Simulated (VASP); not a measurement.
Here is a VASP 6.6.1 calculation.

INCAR

```
PREC     = Accurate       # precision mode
ENCUT    = 520            # plane-wave cutoff, eV
EDIFF    = 1E-6           # SCF threshold, eV
ISMEAR   = 0              # smearing method
SIGMA    = 0.1            # smearing width, eV
LREAL    = False          # projectors in reciprocal space
LASPH    = True           # aspherical terms in the spheres
NELM     = 60             # most SCF steps
ALGO     = Fast           # electronic algorithm
ISIF     = 2              # what is computed and relaxed
LWAVE    = False          # write WAVECAR
LCHARG   = False          # write CHGCAR
GGA      = PE             # functional
NBANDS   = 21             # bands
```

File KPOINTS:

```
regular mesh
0
Gamma
  12 12 8
```

Contents of POSCAR:

```
LaNiI
1.0
    3.9736123278      0.0000000000      0.0000000000
    0.0000000000      3.9736123278      0.0000000000
    0.0000000000      0.0000000000      5.3873260498
La Ni I
1 1 1
Direct
    0.0000000000      0.0000000000      0.0000000000
    0.5000000000      0.5000000000      0.0000000000
    0.5000000000      0.5000000000      0.5000000000
```

Potentials or basis: VASP PAW PBE potentials, release 64 (La, Ni, I).

Launch:

```console
$ cat potpaw_PBE.64/La/POTCAR potpaw_PBE.64/Ni/POTCAR potpaw_PBE.64/I/POTCAR > POTCAR
$ mpirun -np 1 vasp_std > vasp.out
```

Q: Predict the pressure.

A: -0.4 GPa.

Q: Predict the band gap on the k mesh.

A: Zero (bands 14 and 15 overlap by 2.13 eV).

Stress tensor (GPa, compression positive):
```
-0.41  0.00  0.00
 0.00 -0.41  0.00
 0.00  0.00 -0.51
```

Caveat: spin-orbit coupling is left out, which moves the levels of the heavy elements; the run has no spin polarisation. Spin polarisation is off, so any magnetic state and its effect on volume and gap are missing.

The PBE single point behind this (3 atoms in its input) took 12 min on one MPI rank of virtual AMD Turin. The host was shared, so the time is rough.
